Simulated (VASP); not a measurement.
# CsCl (Pm-3m) in VASP: a series of runs, part 2 of 2

VASP 6.6.1. The steps go on from the part before.

## (3) Vibrations by perturbation theory, PBEsol (34.60 Å³/atom)

This run uses another cell than the first one, of 34.60 Å³/atom.

File INCAR:

```
SYSTEM = CsCl
PREC     = Accurate       ! precision mode
ENCUT    = 500            ! plane-wave cutoff, eV
EDIFF    = 1E-8           ! SCF threshold, eV
ISMEAR   = 0              ! smearing method
SIGMA    = 0.01           ! smearing width, eV
LREAL    = .FALSE.        ! projectors in reciprocal space
LASPH    = .TRUE.         ! aspherical terms in the spheres
NELM     = 120            ! most SCF steps
ALGO     = Normal         ! electronic algorithm
ISIF     = 2              ! what is computed and relaxed
LWAVE    = .FALSE.        ! write WAVECAR
LCHARG   = .TRUE.         ! write CHGCAR
GGA      = PS             ! functional
IBRION   = 8              ! ionic algorithm
NSW      = 1              ! ionic steps
GGA_COMPAT= .FALSE.
```

File KPOINTS:

```
regular mesh
0
G
  6 6 6
  0 0 0
```

File POSCAR:

```
CsCl
1.0
    4.1055974584      0.0000000000      0.0000000000
    0.0000000000      4.1055974584      0.0000000000
    0.0000000000      0.0000000000      4.1055974584
Cs Cl
1 1
Direct
    0.0000000000      0.0000000000      0.0000000000
    0.5000000000      0.5000000000      0.5000000000
```

Potentials or basis: VASP PAW PBE potentials, release 64 (Cs_sv, Cl).

Launch:

```
cat potpaw_PBE.64/Cs_sv/POTCAR potpaw_PBE.64/Cl/POTCAR > POTCAR
mpirun -np 1 vasp_std > vasp.out
```

OUTCAR:

```text
SYSTEM = CsCl
   PREC = Accurate
   ENCUT = 500
   EDIFF = 1E-8
   ISMEAR = 0
   LREAL = .FALSE.
   LASPH = .TRUE.
   NELM = 120
   ISIF = 2
   GGA = PS
   IBRION = 8
   NSW = 1

 ion  position               nearest neighbor table
   1  0.000  0.000  0.000-
   2  0.500  0.500  0.500-

  LATTYP: Found a simple cubic cell.
 ALAT       =     4.1055974584

  Lattice vectors:

 A1 = (   4.1055974584,   0.0000000000,   0.0000000000)
 A2 = (   0.0000000000,   4.1055974584,   0.0000000000)
 A3 = (   0.0000000000,   0.0000000000,   4.1055974584)

Analysis of symmetry for initial positions (statically):
=====================================================================
 Subroutine PRICEL returns:
 Original cell was already a primitive cell.

 Routine SETGRP: Setting up the symmetry group for a
 simple cubic supercell.

 Subroutine GETGRP returns: Found 48 space group operations
 (whereof 48 operations were pure point group operations)
 out of a pool of 48 trial point group operations.

The static configuration has the point symmetry O_h .

Analysis of symmetry for dynamics (positions and initial velocities):
=====================================================================
 Subroutine PRICEL returns:
 Original cell was already a primitive cell.

 Routine SETGRP: Setting up the symmetry group for a
 simple cubic supercell.

 Subroutine GETGRP returns: Found 48 space group operations
 (whereof 48 operations were pure point group operations)
 out of a pool of 48 trial point group operations.

The dynamic configuration has the point symmetry O_h .

 Subroutine INISYM returns: Found 48 space group operations
 (whereof 48 operations are pure point group operations),
 and found     1 'primitive' translations

----------------------------------------------------------------------------------------

                                     Primitive cell

  volume of cell :      69.2037

  direct lattice vectors                    reciprocal lattice vectors
     4.105597458  0.000000000  0.000000000     0.243569909  0.000000000  0.000000000
     0.000000000  4.105597458  0.000000000     0.000000000  0.243569909  0.000000000
     0.000000000  0.000000000  4.105597458     0.000000000  0.000000000  0.243569909

  length of vectors
     4.105597458  4.105597458  4.105597458     0.243569909  0.243569909  0.243569909

  position of ions in fractional coordinates (direct lattice)
     0.000000000  0.000000000  0.000000000
     0.500000000  0.500000000  0.500000000

  ion indices of the primitive-cell ions
   primitive index   ion index
                 1           1
                 2           2

[... 129 lines left out ...]
      4      -6.1600      2.00000
      5      -6.1600      2.00000
      6      -0.3447      2.00000
      7      -0.3447      2.00000
      8      -0.3447      2.00000
      9       4.7593      0.00000
     10       4.9050      0.00000
     11       4.9050      0.00000
     12       9.6992      0.00000
[... 273 lines left out ...]
      1     -19.4667      2.00000
      2     -12.3410      2.00000
      3      -6.7194      2.00000
      4      -6.7194      2.00000
      5      -6.7194      2.00000
      6      -1.5111      2.00000
      7      -1.5111      2.00000
      8      -1.5111      2.00000
      9       8.1234      0.00000
     10       8.1234      0.00000
     11       8.1234      0.00000
     12      10.0945      0.00000

------------------------ aborting loop because EDIFF is reached ----------------------------------------

  FORCE on cell =-STRESS in cart. coord.  units (eV):
  Direction    XX          YY          ZZ          XY          YZ          ZX
  --------------------------------------------------------------------------------------
  -------------------------------------------------------------------------------------
  Total       -0.1884642     -0.1884642     -0.1884642     -0.0000000      0.0000000      0.0000000
  in kB       -4.3632516     -4.3632516     -4.3632516     -0.0000000      0.0000000      0.0000000
  external PRESSURE =      -4.3632516 kB  Pullay stress =       0.0000000 kB

 VOLUME and BASIS-vectors are now :
 -----------------------------------------------------------------------------
  energy-cutoff  :      500.00
  volume of cell :       69.20
      direct lattice vectors                 reciprocal lattice vectors
     4.105597458  0.000000000  0.000000000     0.243569909  0.000000000  0.000000000
     0.000000000  4.105597458  0.000000000     0.000000000  0.243569909  0.000000000
     0.000000000  0.000000000  4.105597458     0.000000000  0.000000000  0.243569909

 POSITION                                       TOTAL-FORCE (eV/Angst)
 -----------------------------------------------------------------------------------
      0.00000      0.00000      0.00000         0.000000      0.000000      0.000000
      2.05280      2.05280      2.05280         0.000000      0.000000      0.000000
 -----------------------------------------------------------------------------------
    total drift:                                0.000000      0.000000     -0.000000

  FREE ENERGIE OF THE ION-ELECTRON SYSTEM (eV)
  ---------------------------------------------------
  free  energy   TOTEN  =        -6.8431412570 eV

  energy  without entropy=       -6.8431412570  energy(sigma->0) =       -6.84314126

[... ionic steps 2 to 3 ...]

--------------------------------------- Ionic step        4  -------------------------------------------

------------------------ aborting loop because EDIFF is reached ----------------------------------------

[... ionic steps 5 to 6 ...]

--------------------------------------- Ionic step        7  -------------------------------------------

 Free energy of the ion-electron system (eV)
  ---------------------------------------------------
  ---------------------------------------------------
  free energy    TOTEN  =        -0.19828348 eV

  energy without entropy =       -0.19828348

------------------------ aborting loop because EDIFF is reached ----------------------------------------

 INTERNAL STRAIN TENSOR  FOR ION    2  DIRECTION 1   (eV/Angst):
 -----------------------------------------------------------------------------
     0.01480  0.00000 -0.00000
     0.00000  0.00079 -0.00000
    -0.00000 -0.00000  0.00079

 INTERNAL STRAIN TENSOR FOR ION    2 for displacements in x,y,z  (eV/Angst):
          X           Y           Z          XY          YZ          ZX
  --------------------------------------------------------------------------------
  x     0.00000     0.00000     0.00000     0.00000     0.00000     0.00000
  y     0.00000     0.00000     0.00000     0.00000     0.00000     0.00000
  z     0.00000     0.00000     0.00000     0.00000     0.00000     0.00000

 SECOND DERIVATIVES (NOT SYMMETRIZED)
 ------------------------------------
               1X          1Y          1Z          2X          2Y          2Z
  1X    -0.761419   -0.000000   -0.000000    0.761419    0.000000    0.000000
  1Y    -0.000000   -0.761419   -0.000000    0.000000    0.761419    0.000000
  1Z    -0.000000   -0.000000   -0.761419    0.000000    0.000000    0.761419
  2X     0.766218    0.000000    0.000000   -0.766218   -0.000000    0.000000
  2Y     0.000000    0.766218    0.000000   -0.000000   -0.766218   -0.000000
  2Z     0.000000    0.000000    0.766218   -0.000000   -0.000000   -0.766218

 Eigenvectors and eigenvalues of the dynamical matrix
 ----------------------------------------------------

   1 f  =    2.585009 THz    16.242089 2PiTHz   86.226610 cm-1    10.690732 meV
             X         Y         Z           dx          dy          dz
      0.000000  0.000000  0.000000    -0.000000   -0.000000   -0.457762
      2.052799  2.052799  2.052799     0.000000   -0.000000    0.889075
[... 21 lines left out ...]
   6 f/i=    0.003305 THz     0.020766 2PiTHz    0.110242 cm-1     0.013668 meV
             X         Y         Z           dx          dy          dz
      0.000000  0.000000  0.000000    -0.856461    0.228519    0.068609
      2.052799  2.052799  2.052799    -0.440970    0.117659    0.035325

--------------------------------------------------------------------------------------------------------

 ELASTIC MODULI CONTR FROM IONIC RELAXATION (kBar)
 Direction    XX          YY          ZZ          XY          YZ          ZX
 --------------------------------------------------------------------------------
 XX           0.0000      0.0000      0.0000      0.0000      0.0000      0.0000
 YY           0.0000      0.0000      0.0000      0.0000      0.0000      0.0000
 ZZ           0.0000      0.0000      0.0000      0.0000      0.0000      0.0000
 XY           0.0000      0.0000      0.0000      0.0000      0.0000      0.0000
 YZ           0.0000      0.0000      0.0000      0.0000      0.0000      0.0000
 ZX           0.0000      0.0000      0.0000      0.0000      0.0000      0.0000
 --------------------------------------------------------------------------------
```

It took 1.9 min on 1 thread of Intel Xeon Platinum 8259CL at 2.50GHz (Skylake/Cascade Lake), shared host; peak memory 0.24 GiB.

Results:

* Highest phonon frequency at Γ, LO-TO splitting left out: 86 cm⁻¹

Phonon frequencies in cm⁻¹ (negative: imaginary):
```csv
q point,frequencies
"(0.000, 0.000, 0.000)",0 0 0 86 86 86
```

Caveat: the PAW data sets were made with another functional, which shifts forces and pressure a little; spin-orbit coupling is left out, which moves the levels of the heavy elements.
